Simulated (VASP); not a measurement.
Crystal: B3Pd.

```xyz
4
Lattice="3.0875 0.0000 0.0000 -1.5437 2.6738 0.0000 0.0000 0.0000 4.4045" Properties=species:S:1:pos:R:3 pbc="T T T"
B     0.0000    0.0000    0.4176
B     0.0000    1.7825    0.8718
B     1.5437    0.8913    0.8718
Pd    0.0000    0.0000    2.2503
```

The cell was generated, and may not be a known phase.

```yaml
Program: VASP 6.6.1
Task: relaxation of cell and atoms
Functional: PBE
Potentials_or_basis: VASP PAW PBE potentials, release 64 (B, Pd)
Cutoff: 500 eV
k_mesh: 7 × 7 × 5
Occupations: gaussian, width 0.2 eV
Spin: no spin polarisation
```

At the start: pressure 27.8 GPa; volume 9.09 Å³/atom.

Task: Where does the relaxation end?

Result: Over 16 steps the energy falls by 492.8 meV/atom and the volume is 9.19 Å³/atom (+1.1 %); space group P6mm (No. 183, to 0.1 Å) before and after.

The path:
| step | energy change (eV) | largest force (eV/Å) | pressure (GPa) | volume (Å³) |
| --- | --- | --- | --- | --- |
| 1 | 0.0000 | 8.5449 | 27.85 | 36.36 |
| 2 | -0.8818 | 0.6031 | -27.36 | 45.08 |
| 3 | -1.3503 | 0.5903 | -15.62 | 40.26 |
| 4 | -1.3556 | 0.6177 | -14.80 | 40.10 |
| 5 | -1.3610 | 0.7286 | -12.27 | 39.63 |
| 6 | -1.6271 | 1.1325 | 1.91 | 36.31 |
| 7 | -1.6390 | 1.2629 | 6.26 | 35.56 |
| 8 | -1.8144 | 0.9939 | 5.81 | 35.38 |
| 9 | -1.8293 | 1.6040 | 14.51 | 34.89 |
| 10 | -1.9114 | 0.3307 | 7.84 | 35.19 |
| 11 | -1.9179 | 0.1618 | 9.20 | 35.12 |
| 12 | -1.9457 | 0.1258 | -6.21 | 38.06 |
| 13 | -1.9687 | 0.0489 | -0.57 | 36.84 |
| 14 | -1.9708 | 0.1002 | -0.20 | 36.82 |
| 15 | -1.9708 | 0.0996 | -0.20 | 36.82 |
| 16 | -1.9712 | 0.0466 | 0.30 | 36.76 |

Final structure:
```
B Pd
1.0
     2.89196    0.00000    0.00000
    -1.44598    2.50451    0.00000
     0.00000    0.00000    5.07475
B Pd
3 1
Direct
  0.00000 0.00000 0.00714
  0.33333 0.66667 0.19610
  0.66667 0.33333 0.19610
  0.00000 0.00000 0.60221
```

Caveat: a cell axis changed by over 15 % at a fixed basis, so the end point is rough; an odd number of electrons without spin polarisation forces a metal; a magnetic or distorted state may lie lower; the relaxation stopped at a loose force limit of 0.08 eV/Å, so its end isn't a converged minimum.

The PBE cell relaxation behind this (4 atoms in its input) took 3.5 min (wall time) on one MPI rank of Intel Xeon 8259CL. Launch command: `mpirun -np 1 vasp_std > vasp.out`. The host was shared with other jobs, which can slow a run.
